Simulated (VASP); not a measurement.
A run of VASP 6.6.1 is set up as follows.

INCAR

```
PREC = Accurate ; ENCUT = 600
EDIFF = 1E-7 ; ISMEAR = 0
SIGMA = 0.1 ; LREAL = False
LASPH = True ; NELM = 120
ALGO = Normal ; ISIF = 3
LWAVE = False ; LCHARG = False
GGA = PE ; IBRION = 2
NSW = 100 ; EDIFFG = -0.05
GGA_COMPAT = False ; NELMIN = 4
```

File KPOINTS:

```
regular mesh
0
Gamma
  6 6 6
```

POSCAR

```
Si3O
1.0
    2.0832007597      1.2027365194      3.8466776650
   -2.0832007597      1.2027365194      3.8466776650
    0.0000000000     -2.4054730388      3.8466776650
Si O
6 2
Direct
    0.0900000000      0.4100000000      0.7500000000
    0.7500000000      0.0900000000      0.4100000000
    0.4100000000      0.7500000000      0.0900000000
    0.9100000000      0.5900000000      0.2500000000
    0.2500000000      0.9100000000      0.5900000000
    0.5900000000      0.2500000000      0.9100000000
    0.5000000000      0.5000000000      0.5000000000
    0.0000000000      0.0000000000      0.0000000000
```

Potentials or basis: VASP PAW PBE potentials, release 64 (Si, O).

Launch:

```console
$ cat potpaw_PBE.64/Si/POTCAR potpaw_PBE.64/O/POTCAR > POTCAR
$ mpirun -np 1 vasp_std > vasp.out
```

(1) What does it give for the space group after relaxing (to 0.1 Å)?

(2) What does it give for the band gap on the k mesh?

## Answers

(1) R-3c (No. 167).

(2) zero (bands 18 and 19 overlap by 1.24 eV).

Cost: the PBE cell relaxation behind this (8 atoms in its input) took 19 min of wall time on one MPI rank of Intel Xeon 8259CL. The host was shared with other jobs.
